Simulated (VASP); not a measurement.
Crystal: SiC.

```
CELL_PARAMETERS angstrom
3.00001 0.00000 0.00000
-1.50001 2.59809 0.00000
0.00000 0.00000 5.07092
ATOMIC_POSITIONS crystal
Si 0.33333 0.66667 0.50121
Si 0.66667 0.33333 0.00121
C 0.33333 0.66667 0.87379
C 0.66667 0.33333 0.37379
```

This cell differs from its parent crystal: epitaxial xy strain -2.5%.

Base run:

```yaml
Program: VASP 6.6.1
Functional: PBE
Potentials_or_basis: VASP PAW PBE potentials, release 64 (Si, C)
Cutoff: 520 eV
k_mesh: 12 × 12 × 6
Occupations: fermi-dirac, width 0.02 eV
Spin: no spin polarisation
```

Its results: band gap on the k mesh 1.95 eV (least direct gap 4.29 eV); pressure 14.8 GPa.

**Question.** The run is repeated on the same cell with these changes: functional from PBE to r2SCAN; occupations from fermi-dirac, width 0.02 eV to gaussian, width 0.01 eV. What comes out?

**Answer.** Band gap on the k mesh 2.34 eV (least direct gap 4.83 eV); pressure 11.2 GPa.

Caveats: the stress differs along the axes, from 4 to 20 GPa (at least some runs); the stress differs along the axes, from -0 to 17 GPa (at least some runs); the PAW data sets were made with another functional, which shifts forces and pressure a little (at least some runs).

A k mesh can miss the band edges.

Wall-clock times with 4 atoms in the input: PBE single point, 26 s; r2SCAN single point, 93 s. They ran on one MPI rank of Intel Xeon Platinum 8488C (Sapphire Rapids). Launch command: `mpirun -np 1 vasp_std > vasp.out`. This isn't a like-for-like benchmark. The hosts were shared with other jobs, which can slow a run.
